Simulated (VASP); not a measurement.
Crystal: ZrS2.

```
Zr S
1.0
     1.78238    1.02906    6.17279
    -1.78238    1.02906    6.17279
     0.00000   -2.05812    6.17279
Zr S
1 2
Cartesian
  0.0000 0.0000 -0.0022
  0.0000 0.0000 7.7387
  0.0000 0.0000 4.6091
```

Program: VASP 6.6.1. Alike in all runs: task single point; potentials or basis VASP PAW PBE potentials, release 64 (Zr_sv, S); no spin polarisation; cell as given; smearing gaussian 0.01 eV. Hardware: 1 thread of Intel Xeon 8259CL, with other jobs on the host.

Q: Order these runs on this cell by their wall time, lowest first.
A. level PBE; k mesh 8 × 8 × 8; cutoff (eV) 500
B. level PBE; k mesh 6 × 6 × 6; cutoff (eV) 500
C. level r2SCAN; k mesh 6 × 6 × 6; cutoff (eV) 550

A: B (150 s), A (340 s), C (920 s).
